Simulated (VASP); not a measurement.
# KBr (P6_3/mmc) in VASP: a series of runs

KBr is run at these levels: PBE, PBEsol; tasks: dielectric tensor, vibrations by perturbation theory.

Program: VASP 6.6.1. These are calculated values, not measurements. Logs are shortened: lines on timing, memory, paths and dates and some standing lists are left out, and cuts for length are marked.

## 1. The cell of the first run

It takes space group P6_3/mmc (No. 194, hexagonal). Conventional cell: a = 5.618 Å, b = 5.618 Å, c = 6.554 Å, α = 90.00°, β = 90.00°, γ = 120.00°. Within 4.3 Å of K (site symmetry -6m2) lie 5 Br at 3.24 to 3.28 Å. Within 4.3 Å of Br (site symmetry -6m2) lie 5 K at 3.24 to 3.28 Å.

## 2. Dielectric tensor, PBE

Input file INCAR:

```
  ALGO = Normal
  EDIFF = 1E-8
  ENCUT = 520
  GGA = PE
  ISIF = 2
  ISMEAR = 0
  LASPH = True
  LCHARG = False
  LEPSILON = True
  LREAL = False
  LWAVE = False
  NELM = 60
  PREC = Accurate
  SIGMA = 0.01
```

Input file KPOINTS:

```
k-points
0
Gamma
  6 6 4
```

Input file POSCAR:

```
KBr
1.0
    5.6181215269      0.0000000000      0.0000000000
   -2.8090607634      4.8654359638      0.0000000000
    0.0000000000      0.0000000000      6.5535957834
K Br
2 2
Direct
    0.3333333333      0.6666666667      0.2500000000
    0.6666666667      0.3333333333      0.7500000000
    0.6666666667      0.3333333333      0.2500000000
    0.3333333333      0.6666666667      0.7500000000
```

Potentials or basis: VASP PAW PBE potentials, release 64 (K_sv, Br).

Command:

```bash
$ cat potpaw_PBE.64/K_sv/POTCAR potpaw_PBE.64/Br/POTCAR > POTCAR
$ mpirun -np 1 vasp_std > vasp.out
```

OUTCAR:

```text
EDIFF = 1E-8
   ENCUT = 520
   GGA = PE
   ISIF = 2
   ISMEAR = 0
   LASPH = True
   LEPSILON = True
   LREAL = False
   NELM = 60
   PREC = Accurate

 ion  position               nearest neighbor table
   1  0.333  0.667  0.250-   3 3.24   3 3.24   3 3.24   4 3.28   4 3.28
   2  0.667  0.333  0.750-   4 3.24   4 3.24   4 3.24   3 3.28   3 3.28
   3  0.667  0.333  0.250-   1 3.24   1 3.24   1 3.24   2 3.28   2 3.28
   4  0.333  0.667  0.750-   2 3.24   2 3.24   2 3.24   1 3.28   1 3.28

  LATTYP: Found a hexagonal cell.
 ALAT       =     5.6181215269
 C/A-ratio  =     1.1665101497

  Lattice vectors:

 A1 = (   5.6181215269,   0.0000000000,   0.0000000000)
 A2 = (  -2.8090607634,   4.8654359638,   0.0000000000)
 A3 = (   0.0000000000,   0.0000000000,   6.5535957834)

Analysis of symmetry for initial positions (statically):
=====================================================================
 Subroutine PRICEL returns:
 Original cell was already a primitive cell.

 Routine SETGRP: Setting up the symmetry group for a
 hexagonal supercell.

 Subroutine GETGRP returns: Found 24 space group operations
 (whereof 12 operations were pure point group operations)
 out of a pool of 24 trial point group operations.

The static configuration has the point symmetry D_3d.
 The point group associated with its full space group is D_6h.

Analysis of symmetry for dynamics (positions and initial velocities):
=====================================================================
 Subroutine PRICEL returns:
 Original cell was already a primitive cell.

 Routine SETGRP: Setting up the symmetry group for a
 hexagonal supercell.

 Subroutine GETGRP returns: Found 24 space group operations
 (whereof 12 operations were pure point group operations)
 out of a pool of 24 trial point group operations.

The dynamic configuration has the point symmetry D_3d.
 The point group associated with its full space group is D_6h.

 Subroutine INISYM returns: Found 24 space group operations
 (whereof 12 operations are pure point group operations),
 and found     1 'primitive' translations

----------------------------------------------------------------------------------------

                                     Primitive cell

  volume of cell :     179.1400

  direct lattice vectors                    reciprocal lattice vectors
     5.618121527  0.000000000  0.000000000     0.177995438  0.102765714  0.000000000
    -2.809060763  4.865435964  0.000000000     0.000000000  0.205531428  0.000000000
     0.000000000  0.000000000  6.553595783     0.000000000  0.000000000  0.152587989

  length of vectors
     5.618121527  5.618121527  6.553595783     0.205531428  0.205531428  0.152587989

  position of ions in fractional coordinates (direct lattice)
     0.333333333  0.666666667  0.250000000
     0.666666667  0.333333333  0.750000000
     0.666666667  0.333333333  0.250000000
     0.333333333  0.666666667  0.750000000

  ion indices of the primitive-cell ions
   primitive index   ion index
                 1           1
                 2           2
                 3           3
                 4           4

----------------------------------------------------------------------------------------

 KPOINTS: k-points

Automatic generation of k-mesh.
 Grid dimensions read from file:
[... 82 lines left out ...]
  volume/ion in A,a.u.               =      44.78       302.22
  Fermi-wavevector in a.u.,A,eV,Ry     =   0.921992  1.742313 11.565903  0.850070
  Thomas-Fermi vector in A             =   2.047470
   LORBIT       =      0    0 simple, 1 ext, 2 COOP (PROOUT), +10 PAW based schemes
   GGA     = PE    functional components
   LHFCALC =     F    Hartree Fock is set to
   AEXX    =    0.0000 exact exchange contribution
   IVDW    =     0    specifies the selected vdW correction
   LEPSILON=     T    determine dielectric tensor
   LRPA    =     F    only Hartree local field effects (RPA)
 non-spin polarized calculation
 Gauss-broadening in eV      SIGMA  =   0.01
  energy-cutoff  :      520.00
  volume of cell :      179.14
 maximum number of plane-waves:      4860
 NGX is ok and might be reduce to    42

--------------------------------------- Ionic step        1  -------------------------------------------

 number of electron      32.0000002 magnetization

 E-fermi :  -2.4095     XC(G=0):  -6.3513

 val. band max:       -2.5353750194   @ k =   0.0000   0.0000   0.0000
 cond. band min:       1.6522131424   @ k =   0.0000   0.0000   0.0000
 fundamental gap:      4.1875881618
 Fermi energy:        -2.4094725694

 k-point     1 :       0.0000    0.0000    0.0000
  band No.  band energies     occupation
      1     -30.4522      2.00000
      2     -30.4458      2.00000
      3     -14.7611      2.00000
      4     -14.6780      2.00000
      5     -13.9985      2.00000
      6     -13.9794      2.00000
[... 472 lines left out ...]
     19       5.0728      0.00000
     20       5.0728      0.00000

  FORCE on cell =-STRESS in cart. coord.  units (eV):
  Direction    XX          YY          ZZ          XY          YZ          ZX
  --------------------------------------------------------------------------------------
  -------------------------------------------------------------------------------------
  Total        0.4124824      0.4124824      0.5857277      0.0000000      0.0000000      0.0000000
  in kB        3.6891262      3.6891262      5.2385831      0.0000000      0.0000000      0.0000000
  external PRESSURE =       4.2056118 kB  Pullay stress =       0.0000000 kB

 VOLUME and BASIS-vectors are now :
 -----------------------------------------------------------------------------
  energy-cutoff  :      520.00
  volume of cell :      179.14
      direct lattice vectors                 reciprocal lattice vectors
     5.618121527  0.000000000  0.000000000     0.177995438  0.102765714  0.000000000
    -2.809060763  4.865435964  0.000000000     0.000000000  0.205531428  0.000000000
     0.000000000  0.000000000  6.553595783     0.000000000  0.000000000  0.152587989

 POSITION                                       TOTAL-FORCE (eV/Angst)
 -----------------------------------------------------------------------------------
     -0.00000      3.24362      1.63840        -0.000000      0.000000     -0.000000
      2.80906      1.62181      4.91520         0.000000     -0.000000      0.000000
      2.80906      1.62181      1.63840        -0.000000     -0.000000     -0.000000
     -0.00000      3.24362      4.91520         0.000000      0.000000      0.000000
 -----------------------------------------------------------------------------------
    total drift:                               -0.000000      0.000000      0.000000

  FREE ENERGIE OF THE ION-ELECTRON SYSTEM (eV)
  ---------------------------------------------------
  free  energy   TOTEN  =       -12.2745950096 eV

  energy  without entropy=      -12.2745950096  energy(sigma->0) =      -12.27459501

 HEAD OF MICROSCOPIC STATIC DIELECTRIC TENSOR (INDEPENDENT PARTICLE, excluding Hartree and local field effects)
 ------------------------------------------------------
           2.444921     0.000000     0.000000
           0.000000     2.444921     0.000000
           0.000000     0.000000     2.488877
 ------------------------------------------------------

 Free energy of the ion-electron system (eV)
  ---------------------------------------------------
  ---------------------------------------------------
  free energy    TOTEN  =        -0.65201955 eV

  energy without entropy =       -0.65201955

------------------------ aborting loop because EDIFF is reached ----------------------------------------

--------------------------------------- Ionic step        2  -------------------------------------------

------------------------ aborting loop because EDIFF is reached ----------------------------------------

--------------------------------------- Ionic step        3  -------------------------------------------

 Free energy of the ion-electron system (eV)
  ---------------------------------------------------
  ---------------------------------------------------
  free energy    TOTEN  =        -0.72619072 eV

  energy without entropy =       -0.72619072

------------------------ aborting loop because EDIFF is reached ----------------------------------------

 PIEZOELECTRIC TENSOR FIELD DIRECTION 3  (e Angst)
 -----------------------------------------------------------------------------
     0.00033 -0.00000  0.00000           ( -0.00002 -0.00000  0.00000)
     0.00000  0.00033 -0.00000           ( -0.00000 -0.00002 -0.00000)
     0.00000  0.00000 -0.00422           (  0.00000 -0.00000  0.00000)

 PIEZOELECTRIC TENSOR FIELD DIRECTION 3  (C/m^2)
 -----------------------------------------------------------------------------
     0.00003 -0.00000  0.00000
     0.00000  0.00003 -0.00000
     0.00000  0.00000 -0.00038

 MACROSCOPIC STATIC DIELECTRIC TENSOR (including local field effects in DFT)
 ------------------------------------------------------
           2.142258     0.000000     0.000000
           0.000000     2.142258     0.000000
           0.000000     0.000000     2.273566
 ------------------------------------------------------

 PIEZOELECTRIC TENSOR (including local field effects)  for field in x, y, z        (e  Angst)
          XX          YY          ZZ          XY          YZ          ZX
  --------------------------------------------------------------------------------
  x     0.00000     0.00000     0.00000     0.00000     0.00000     0.00000
  y     0.00000     0.00000     0.00000     0.00000     0.00000     0.00000
  z     0.00000     0.00000     0.00000     0.00000     0.00000     0.00000

 PIEZOELECTRIC TENSOR (including local field effects)  for field in x, y, z        (C/m^2)
          XX          YY          ZZ          XY          YZ          ZX
  --------------------------------------------------------------------------------
  x     0.00000     0.00000     0.00000     0.00000     0.00000     0.00000
  y     0.00000     0.00000     0.00000     0.00000     0.00000     0.00000
  z     0.00000     0.00000     0.00000     0.00000     0.00000     0.00000

 BORN EFFECTIVE CHARGES (including local field effects) (in |e|, cummulative output)
 ---------------------------------------------------------------------------------
 ion    1
    1     1.01348     0.00000    -0.00000
    2     0.00000     1.01348     0.00000
    3    -0.00000    -0.00000     1.16035
 ion    2
    1     1.01348     0.00000     0.00000
    2     0.00000     1.01348     0.00000
    3    -0.00000    -0.00000     1.16035
 ion    3
    1    -1.01348    -0.00000     0.00000
    2    -0.00000    -1.01348     0.00000
    3    -0.00000     0.00000    -1.16035
 ion    4
    1    -1.01348    -0.00000     0.00000
    2    -0.00000    -1.01348     0.00000
    3     0.00000     0.00000    -1.16035
```

Wall time 12 min (1 thread of Intel Xeon 6975P-C (Granite Rapids), shared host); peak memory 0.6 GiB.

What came out:

| Item | Value |
| --- | --- |
| Band gap on the k mesh | 4.19 eV |
| Electronic dielectric tensor (diagonal) | 2.14, 2.14, 2.27 |
| Born charges (mean of the diagonal) | K +1.06; Br -1.06 e |

Levels at points of the mesh, in eV from the valence-band top:
```tsv
k point	band 12	band 13	band 14	band 15	band 16	band 17	band 18	band 19	band 20
(0.00, 0.00, 0.00)	-0.48	-0.48	-0.28	-0.28	0.00	4.19	7.06	7.43	7.43
(0.50, 0.00, 0.00)	-0.51	-0.46	-0.46	-0.25	-0.15	6.01	6.43	6.69	6.84
(0.00, 0.00, 0.50)	-0.64	-0.40	-0.40	-0.40	-0.40	5.46	5.46	8.40	8.40
(0.50, 0.00, 0.50)	-0.91	-0.35	-0.35	-0.28	-0.28	6.27	6.27	7.87	7.87
```

Electronic dielectric tensor:
```
2.14 0.00 0.00
0.00 2.14 0.00
0.00 0.00 2.27
```

Born effective charge tensors (e):
atom 1, K
```
1.01 0.00 0.00
0.00 1.01 0.00
0.00 0.00 1.16
```
atom 2, K
```
1.01 0.00 0.00
0.00 1.01 0.00
0.00 0.00 1.16
```
atom 3, Br
```
-1.01  0.00  0.00
 0.00 -1.01  0.00
 0.00  0.00 -1.16
```
atom 4, Br
```
-1.01  0.00  0.00
 0.00 -1.01  0.00
 0.00  0.00 -1.16
```

## 3. Vibrations by perturbation theory, PBEsol

This run uses another cell than the first one, of 43.64 Å³/atom.

Input file INCAR:

```
PREC = Accurate
ENCUT = 520
EDIFF = 1E-8
ISMEAR = 0
SIGMA = 0.01
LREAL = False
LASPH = True
NELM = 100
ALGO = Normal
ISIF = 2
LWAVE = False
LCHARG = False
GGA = PS
IBRION = 8
NSW = 1
LEPSILON = True
```

Input file KPOINTS:

```
regular mesh
0
Gamma
  6 6 4
```

Input file POSCAR:

```
KBr
1.0
    5.5707518733      0.0000000000      0.0000000000
   -2.7853759366      4.8244126405      0.0000000000
    0.0000000000      0.0000000000      6.4947176954
K Br
2 2
Direct
    0.3333333333      0.6666666667      0.2500000000
    0.6666666667      0.3333333333      0.7500000000
    0.6666666667      0.3333333333      0.2500000000
    0.3333333333      0.6666666667      0.7500000000
```

Potentials or basis: VASP PAW PBE potentials, release 64 (K_sv, Br).

Command:

```bash
$ cat potpaw_PBE.64/K_sv/POTCAR potpaw_PBE.64/Br/POTCAR > POTCAR
$ mpirun -np 1 vasp_std > vasp.out
```

OUTCAR:

```text
PREC = Accurate
   ENCUT = 520
   EDIFF = 1E-8
   ISMEAR = 0
   LREAL = False
   LASPH = True
   NELM = 100
   ISIF = 2
   GGA = PS
   IBRION = 8
   NSW = 1
   LEPSILON = True

 ion  position               nearest neighbor table
   1  0.333  0.667  0.250-   3 3.22   3 3.22   3 3.22   4 3.25   4 3.25
   2  0.667  0.333  0.750-   4 3.22   4 3.22   4 3.22   3 3.25   3 3.25
   3  0.667  0.333  0.250-   1 3.22   1 3.22   1 3.22   2 3.25   2 3.25
   4  0.333  0.667  0.750-   2 3.22   2 3.22   2 3.22   1 3.25   1 3.25

  LATTYP: Found a hexagonal cell.
 ALAT       =     5.5707518733
 C/A-ratio  =     1.1658601645

  Lattice vectors:

 A1 = (   5.5707518733,   0.0000000000,   0.0000000000)
 A2 = (  -2.7853759366,   4.8244126405,   0.0000000000)
 A3 = (   0.0000000000,   0.0000000000,   6.4947176954)

Analysis of symmetry for initial positions (statically):
[... 812 lines left out ...]
  4X     0.102927    0.000000    0.000000    1.222744    0.000000    0.000000    0.088498    0.000000    0.000000   -1.414169   -0.000000    0.000000
  4Y     0.000000    0.102927    0.000000    0.000000    1.222744    0.000000    0.000000    0.088498    0.000000   -0.000000   -1.414169    0.000000
  4Z     0.000000    0.000000    1.186132   -0.000000    0.000000    0.163358    0.000000    0.000000    0.345019    0.000000    0.000000   -1.694508

 Eigenvectors and eigenvalues of the dynamical matrix
 ----------------------------------------------------

   1 f  =    3.849216 THz    24.185340 2PiTHz  128.396040 cm-1    15.919073 meV
             X         Y         Z           dx          dy          dz
     -0.000000  3.216275  1.623679     0.000000   -0.000000   -0.627251
      2.785376  1.608138  4.871038    -0.000000   -0.000000    0.627251
      2.785376  1.608138  1.623679    -0.000000    0.000000   -0.326430
     -0.000000  3.216275  4.871038     0.000000    0.000000    0.326430
[... 71 lines left out ...]
  12 f/i=    0.009059 THz     0.056918 2PiTHz    0.302169 cm-1     0.037464 meV
             X         Y         Z           dx          dy          dz
     -0.000000  3.216275  1.623679    -0.000000   -0.000000   -0.403831
      2.785376  1.608138  4.871038    -0.000000   -0.000000   -0.403831
      2.785376  1.608138  1.623679    -0.000000   -0.000000   -0.580448
     -0.000000  3.216275  4.871038    -0.000000   -0.000000   -0.580448

--------------------------------------------------------------------------------------------------------

 MACROSCOPIC STATIC DIELECTRIC TENSOR IONIC CONTRIBUTION
 ------------------------------------------------------
           1.586177     0.000000     0.000000
           0.000000     1.586177    -0.000000
           0.000000    -0.000000     2.048631
 ------------------------------------------------------

 ELASTIC MODULI CONTR FROM IONIC RELAXATION (kBar)
 Direction    XX          YY          ZZ          XY          YZ          ZX
 --------------------------------------------------------------------------------
 XX         -58.1265     58.1265     -0.0000     -0.0000      0.0000      0.0000
 YY          58.1265    -58.1265      0.0000     -0.0000      0.0000     -0.0000
 ZZ          -0.0000      0.0000     -0.0000      0.0000      0.0000      0.0000
 XY          -0.0000     -0.0000      0.0000    -58.1265      0.0000     -0.0000
 YZ           0.0000      0.0000      0.0000      0.0000      0.0000      0.0000
 ZX           0.0000     -0.0000      0.0000     -0.0000      0.0000     -0.0000
 --------------------------------------------------------------------------------

 PIEZOELECTRIC TENSOR IONIC CONTR  for field in x, y, z        (C/m^2)
          XX          YY          ZZ          XY          YZ          ZX
  --------------------------------------------------------------------------------
  x    -0.00000     0.00000    -0.00000    -0.00000     0.00000     0.00000
  y     0.00000    -0.00000     0.00000    -0.00000     0.00000    -0.00000
  z     0.00000    -0.00000     0.00000     0.00000     0.00000    -0.00000
```

OSZICAR:

```text
N       E                     dE             d eps       ncg     rms          rms(c)
DAV:   1     0.244593342380E+03    0.24459E+03   -0.13892E+04   840   0.135E+03
DAV:   2     0.879909846993E+01   -0.23579E+03   -0.22559E+03  1084   0.325E+02
DAV:   3    -0.125770214729E+02   -0.21376E+02   -0.21317E+02  1324   0.869E+01
DAV:   4    -0.131699981114E+02   -0.59298E+00   -0.59187E+00  1176   0.153E+01
[... 292 lines left out ...]
RMM:  12    -0.153789258118E+00    0.56626E-07   -0.16822E-07  2200   0.152E-04    0.109E-05
RMM:  13    -0.153789204730E+00    0.53388E-07    0.16937E-07  2252   0.640E-05    0.128E-05
RMM:  14    -0.153789249518E+00   -0.44787E-07   -0.51862E-08  2185   0.349E-05    0.357E-06
RMM:  15    -0.153789267813E+00   -0.18296E-07    0.14012E-07  2185   0.201E-05    0.198E-06
RMM:  16    -0.153789273578E+00   -0.57650E-08    0.79656E-08  2055   0.128E-05    0.122E-06
 Linear response finished
```

stdout:

```text
POSCAR found type information on POSCAR K Br
 POSCAR found :  2 types and       4 ions
 scaLAPACK will be used
 -----------------------------------------------------------------------------
|                                                                             |
|                                                                             |
|     You enforced a specific xc type in the INCAR file but a different       |
[... 47 lines left out ...]
 force on displaced ion       3 direction 1 :  -1.414   0.000   0.000
 Born effective charge ion    3 direction 1 :  -1.009  -0.000   0.000
 Linear response progress:
 first order change of Fermi-energy   0.33113E-01
 force on displaced ion       3 direction 3 :   0.000   0.000  -1.695
 Born effective charge ion    3 direction 3 :   0.000  -0.000  -1.158
 Born effective charges drift removed
 Linear response finished
```

Run time: 20 min. Hardware: 1 thread of Intel Xeon 6975P-C (Granite Rapids), shared host; peak memory 0.71 GiB.

What came out:

| Property | Result |
| --- | --- |
| Electronic dielectric tensor (diagonal) | 2.18, 2.18, 2.32 |
| Born charges (mean of the diagonal) | K +1.06; Br -1.06 e |
| Highest phonon frequency at Γ, LO-TO splitting left out | 128 cm⁻¹ |

Phonon frequencies in cm⁻¹ (negative: imaginary):
```tsv
q point	frequencies
(0.000, 0.000, 0.000)	0 0 0 42 42 66 117 117 118 118 119 128
```

Electronic dielectric tensor:
```
2.18 0.00 0.00
0.00 2.18 0.00
0.00 0.00 2.32
```

Born effective charge tensors (e):
atom 1, K
```
1.01 0.00 0.00
0.00 1.01 0.00
0.00 0.00 1.16
```
atom 2, K
```
1.01 0.00 0.00
0.00 1.01 0.00
0.00 0.00 1.16
```
atom 3, Br
```
-1.01  0.00  0.00
 0.00 -1.01  0.00
 0.00  0.00 -1.16
```
atom 4, Br
```
-1.01  0.00  0.00
 0.00 -1.01  0.00
 0.00  0.00 -1.16
```

Caveat: the PAW data sets were made with another functional, which shifts forces and pressure a little.
